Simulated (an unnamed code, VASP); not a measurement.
**Eu in VASP and in the unnamed code**

```
CELL_PARAMETERS angstrom
-2.30300 2.30300 2.30300
2.30300 -2.30300 2.30300
2.30300 2.30300 -2.30300
ATOMIC_POSITIONS crystal
Eu 0.00000 0.00000 0.00000
```

Alike in both runs: task single point; functional LDA; k mesh 9 × 9 × 9; collinear spin.

|  | VASP | unnamed code |
| --- | --- | --- |
| version | VASP 6.6.1 | unnamed code |
| potentials or method | VASP PAW PBE potentials, release 64 (Eu), cutoff 600 eV | plane waves, PAW |
| occupations | methfessel-paxton of order 1, width 0.1 eV | methfessel-paxton of order 1 |
| valence electrons in the cell | 17 | 17 |

```csv
,VASP,unnamed code,unnamed code less VASP
gap on the k mesh at the Fermi level (eV),none,none,-
net moment per atom (μB),7.24,7.28,+0.039
size of the moment on the site where the two differ most (μB),6.70,7.06,+0.358
```

VASP's potentials were made for PBE, not for LDA. LDA's correlation is that of Perdew and Zunger in VASP and of Perdew and Wang (1992) in the unnamed code. Site moments also hang on the region over which each program counts them. A gap of «none» marks a metal or a gap that the smearing closes. The unnamed code's warnings: given moment on shells, stability check not made.

Neither program's run includes spin-orbit coupling.
